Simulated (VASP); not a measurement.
Si8O: single point with PBE+D3(BJ)

Si8O, a slab with vacuum:

```
Si O
1.0
     3.81552    0.00000    0.00000
     0.00000    6.31294    0.00000
     0.00000    0.00000   21.23187
Si O
8 1
Direct
  0.00000 0.93690 0.18840
  0.00000 0.56310 0.18840
  0.50000 0.43690 0.24027
  0.50000 0.06310 0.24027
  0.50000 0.93327 0.34466
  0.50000 0.56673 0.34466
  0.00000 0.42663 0.38771
  0.00000 0.07337 0.38771
  0.16667 0.92663 0.49133
```

```json
{
 "Program": "VASP 6.6.1",
 "Task": "single point",
 "Functional": "PBE",
 "Dispersion": "D3(BJ)",
 "Potentials or basis": "VASP PAW PBE potentials, release 64 (Si, O)",
 "Cutoff": "520 eV",
 "k mesh": "7 × 4 × 1",
 "Occupations": "gaussian, width 0.05 eV",
 "Spin": "collinear spin, ferromagnetic start",
 "Starting moments": "[0.0, 0.0, 0.0, 0.0, 0.0, 0.0, 0.0, 0.0, 2.0] μB"
}
```

```
Largest force                                         : 2.816 eV/Å
Net moment                                            : 1.41 μB per cell
Site moments                                          : Si +0.01, -0.03, -0.00, -0.01, +0.09 (each value once); O +0.97 μB
Valence electrons inside the program's atomic spheres : Si 1.64, 1.67, 1.71, 1.70, 1.69 (each value once); O 4.64
Dispersion energy per atom                            : -0.241 eV
```

Forces on the atoms (eV/Å):
```
Si   0.013 -0.709  0.583
Si   0.004  0.716  0.548
Si  -0.008 -0.042 -0.677
Si   0.044 -0.003 -0.575
Si  -0.043 -0.128 -0.223
Si  -0.004 -0.002  0.088
Si   0.021  0.760  0.181
Si   0.636 -1.403  2.358
O   -0.662  0.810 -2.282
```

Levels at points of the mesh, in eV from the Fermi level:
Spin up:
```
           k point  band 17  band 18  band 19  band 20  band 21  band 22  band 23  band 24
(0.00, 0.00, 0.00)    -0.84    -0.74    -0.07     0.22     0.69     1.43     1.77     2.56
(0.00, 0.50, 0.00)    -1.05    -0.99    -0.84    -0.46     0.84     1.48     1.99     2.21
```
Spin down:
| k point | band 14 | band 15 | band 16 | band 17 | band 18 | band 19 | band 20 | band 21 | band 22 | band 23 |
| --- | --- | --- | --- | --- | --- | --- | --- | --- | --- | --- |
| (0.00, 0.00, 0.00) | -1.07 | -0.97 | -0.56 | -0.20 | -0.07 | 0.38 | 0.70 | 0.99 | 1.54 | 1.78 |
| (0.00, 0.50, 0.00) | -1.58 | -1.05 | -1.00 | -0.97 | -0.27 | -0.01 | 0.81 | 0.94 | 1.62 | 2.07 |

Wall time 37 min on 1 thread of AMD EPYC 9R45 96-Core Processor (Zen 5) (shared host), peak memory 0.85 GiB.
